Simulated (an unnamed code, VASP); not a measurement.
## Ti2NbC3 in VASP and in the unnamed code

INCAR

```
SYSTEM = Ti2NbC3
PREC = Accurate
ENCUT = 520
EDIFF = 1E-6
ISMEAR = 0
SIGMA = 0.1
LREAL = .FALSE.
LASPH = .TRUE.
NELM = 60
ALGO = Normal
ISIF = 2
LWAVE = .FALSE.
LCHARG = .TRUE.
GGA = PE
LELF = .TRUE.
LVHAR = .TRUE.
NBANDS = 34
```

The input KPOINTS:

```
Automatic mesh
0
G
  6 6 6
  0 0 0
```

File POSCAR:

```
Ti2NbC3
1.0
    2.5124194900      1.4505460700      4.1908023100
   -2.5124194900      1.4505460700      4.1908023100
    0.0000000000     -2.9010921300      4.1908023100
Ti Nb C
2 1 3
Direct
    0.1222017900      0.1222017900      0.1222017900
    0.8777982100      0.8777982100      0.8777982100
    0.5000000000      0.5000000000      0.5000000000
    0.0000000000      0.5000000000      0.5000000000
    0.5000000000      0.0000000000      0.5000000000
    0.5000000000      0.5000000000      0.0000000000
```

Input for the unnamed code:

```yaml
crystal:
  lattice:
    - [2.51241949, 1.45054607, 4.19080231]
    - [-2.51241949, 1.45054607, 4.19080231]
    - [0.0, -2.90109213, 4.19080231]
  atoms:
    - { symbol: Ti, position: [0.12220179, 0.12220179, 0.12220179] }
    - { symbol: Ti, position: [0.87779821, 0.87779821, 0.87779821] }
    - { symbol: Nb, position: [0.5, 0.5, 0.5] }
    - { symbol: C, position: [0.0, 0.5, 0.5] }
    - { symbol: C, position: [0.5, 0.0, 0.5] }
    - { symbol: C, position: [0.5, 0.5, 0.0] }
basis:
  ecutwfc: 420
kpoints:
  mp_grid: { grid: [6, 6, 6] }
hamiltonian:
  xc: pbe
scf:
  occupations: { method: gaussian, width: 0.1 }
  lower_state_search: "off"
output:
  forces: true
  stress: true
  eigenvalues: true
```

Change from the starting cell: species swapped into the Zr2AlFe3 type (R-3m, No. 166).

Alike in both runs: task single point; functional PBE; k mesh 6 × 6 × 6; occupations gaussian, width 0.1 eV; no spin polarisation.

|  | VASP | unnamed code |
| --- | --- | --- |
| version | VASP 6.6.1 | unnamed code |
| potentials or method | VASP PAW PBE potentials, release 64 (Ti_sv, Nb_sv, C) | scalar-relativistic, plane waves, PAW |
| plane-wave cutoff (eV) | 520 | 420 |
| valence electrons in the cell | 49 | 49 |

VASP gave:

- gap on the k mesh at the Fermi level (eV): none
- rms of the force components (eV/Å): 0.013

Question: What did the unnamed code give for the same quantities?

Answer: gap on the k mesh at the Fermi level (eV): none; rms of the force components (eV/Å): 0.014.

Atom by atom the forces differ by 0.000 eV/Å (rms over components). A gap of «none» marks a metal or a gap that the smearing closes.

How long it took:

|  | VASP | unnamed code |
| --- | --- | --- |
| wall time | not given | 5.2 s |
| run on | 1 core | 1 thread |
| processor | AMD EPYC 7R13 | Arm Neoverse V1 |
| launch command | `mpirun -np 1 vasp_std > vasp.out` | `dft run input.yaml --threads 1 --pin off --max-ram 2560MiB --backend cpu --events-out ev --progress --plain --runs-dir out` |

Each run was timed once on a host shared with other jobs, which can slow it. A time includes anything else that the run computed. The unnamed code was a development build.
